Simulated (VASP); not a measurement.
Fe:

```
Fe
1.0
    -1.43325    1.43325    1.43325
     1.43325   -1.43325    1.43325
     1.43325    1.43325   -1.43325
Fe
1
Direct
  0.00000 0.00000 0.00000
```

```yaml
Program: VASP 6.6.1
Task: relaxation of cell and atoms
Functional: RPBE
Potentials_or_basis: VASP PAW PBE potentials, release 64 (Fe)
Cutoff: 600 eV
k_mesh: 15 × 15 × 15
Occupations: fermi-dirac, width 0.1 eV
Spin: no spin polarisation
```

At the start: pressure -18.0 GPa; volume 11.78 Å³/atom.

Task: Where does the relaxation end?

Result: Over 4 steps the energy falls by 63.2 meV/atom and the volume is 10.75 Å³/atom (-8.7 %); space group Im-3m (No. 229, to 0.1 Å) before and after.

The path:
```csv
step,energy change (eV),largest force (eV/Å),pressure (GPa),volume (Å³)
1,0.0000,0.0000,-17.95,11.78
2,0.0371,0.0000,33.02,9.67
3,-0.0632,0.0000,-0.47,10.77
4,-0.0632,0.0000,-0.03,10.75
```

Final structure:
```
CELL_PARAMETERS angstrom
-1.39021 1.39021 1.39021
1.39021 -1.39021 1.39021
1.39021 1.39021 -1.39021
ATOMIC_POSITIONS crystal
Fe 0.00000 0.00000 0.00000
```

Caveat: the PAW data sets were made with another functional, which shifts forces and pressure a little; the run has no spin polarisation.

The RPBE cell relaxation behind this took 23 s of wall time on one MPI rank of Intel Xeon Platinum 8488C (Sapphire Rapids). The command was `mpirun -np 1 vasp_std > vasp.out`. The host was shared with other jobs, which can slow a run.
